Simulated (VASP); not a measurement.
Here is a VASP 6.6.1 calculation.

The input INCAR:

```
SYSTEM = Cs
PREC     = Accurate       ! precision mode
ENCUT    = 520            ! plane-wave cutoff, eV
EDIFF    = 1E-6           ! SCF threshold, eV
ISMEAR   = -1             ! smearing method
SIGMA    = 0.05           ! smearing width, eV
LREAL    = .FALSE.        ! projectors in reciprocal space
LASPH    = .TRUE.         ! aspherical terms in the spheres
NELM     = 100            ! most SCF steps
ALGO     = Normal         ! electronic algorithm
ISIF     = 2              ! what is computed and relaxed
LWAVE    = .FALSE.        ! write WAVECAR
LCHARG   = .TRUE.         ! write CHGCAR
GGA      = B5             ! functional
ALDAX    = 1.0          
AGGAX    = 1.0          
AGGAC    = 1.0          
ALDAC    = 0.0          
LELF     = .TRUE.         ! ELF
LVHAR    = .TRUE.       
NBANDS   = 10             ! bands
```

File KPOINTS:

```
regular mesh
0
G
  7 7 7
  0 0 0
```

POSCAR

```
Cs
1.0
   -2.7500754600      2.7500754600      4.0972389800
    2.7500754600     -2.7500754600      4.0972389800
    2.7500754600      2.7500754600     -4.0972389800
Cs
1
Direct
    0.0000000000      0.0000000000      0.0000000000
```

Potentials or basis: VASP PAW PBE potentials, release 64 (Cs_sv).

Launch:

```console
$ cat potpaw_PBE.64/Cs_sv/POTCAR > POTCAR
$ mpirun -np 1 vasp_std > vasp.out
```

Task: Estimate the pressure.

Result: 0.0 GPa.

Task: Predict the band gap on the k mesh.

Result: Zero (an odd number of electrons rules out a gap without spin polarisation).

Caveat: the PAW data sets were made with another functional, which shifts forces and pressure a little; spin-orbit coupling is left out, which moves the levels of the heavy elements.

Time and hardware: the BLYP single point behind this took 49 s on one MPI rank of Intel Xeon Platinum 8259CL (Skylake/Cascade Lake). The host was shared with other jobs, which can slow a run.
